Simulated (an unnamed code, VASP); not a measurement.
One calculation of P, two programs

```
CELL_PARAMETERS angstrom
0.00000 1.81700 2.52790
1.63170 0.00000 2.52790
1.63170 1.81700 0.00000
ATOMIC_POSITIONS crystal
P 0.00000 0.00000 0.00000
```

Alike in both runs: task relaxation of cell and atoms; functional PBE; k mesh 24 × 24 × 24; occupations gaussian, width 0.1 eV; no spin polarisation.

```csv
,VASP,unnamed code
version,VASP 6.6.1,unnamed code
potentials or method,"VASP PAW PBE potentials, release 64 (P), cutoff 500 eV","scalar-relativistic, plane waves, PAW"
valence electrons in the cell,5,5
```

|  | VASP | unnamed code | unnamed code less VASP |
| --- | --- | --- | --- |
| gap on the k mesh at the Fermi level, each at its own relaxed structure (eV) | none | none | - |
| relaxed volume (Å³/atom) | 19.12 | 20.12 | +0.994 |
| relaxed cell length with the largest relative difference (Å) | 4.005 | 4.179 | +0.1734 |

A gap of «none» marks a metal or a gap that the smearing closes. One of these differences is far larger than is usual between the two programs; its cause wasn't traced.

Noted on VASP's run: the volume moved by over 15 %.

Cost of the runs:

- unnamed code: 8.8 min of wall time on 1 thread of an Intel Xeon Platinum 8259CL (Skylake/Cascade Lake), started by `dft run input.yaml --threads 1 --pin off --max-ram 2560MiB --backend cpu --events-out ev --progress --plain --runs-dir out`.

Each run was timed once on a shared host, so it is rough. The unnamed code's time covers its whole relaxation, of 24 steps. The unnamed code was a development build.
